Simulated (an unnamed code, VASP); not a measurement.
Br in VASP and in the unnamed code

```
CELL_PARAMETERS angstrom
3.55074 -2.12732 0.00000
3.55074 2.12732 0.00000
0.00000 0.00000 8.75330
ATOMIC_POSITIONS crystal
Br 0.14002 0.85998 0.11584
Br 0.64002 0.35998 0.38416
Br 0.85998 0.14002 0.88416
Br 0.35998 0.64002 0.61584
```

Alike in both runs: functional r2SCAN; k mesh 8 × 8 × 4; occupations gaussian, width 0.02 eV; no spin polarisation.

The unnamed code relaxed the structure, and its values are those at the end. VASP's run is a single point on that final structure, the one shown.

|  | VASP | unnamed code |
| --- | --- | --- |
| version | VASP 6.6.1 | unnamed code |
| potentials or method | VASP PAW PBE potentials, release 64 (Br) | scalar-relativistic, plane waves, PAW |
| plane-wave cutoff (eV) | 520 | 500 |
| valence electrons in the cell | 28 | 28 |

The unnamed code gave:

```
gap on the k mesh at the Fermi level (eV) : 1.69
least direct gap on the mesh (eV)         : 1.69
pressure (GPa)                            : 0.0
```

Estimate VASP's values.

gap on the k mesh at the Fermi level (eV): 1.68; least direct gap on the mesh (eV): 1.68; pressure (GPa): 0.0.

VASP's potentials were made for PBE, not for r2SCAN.
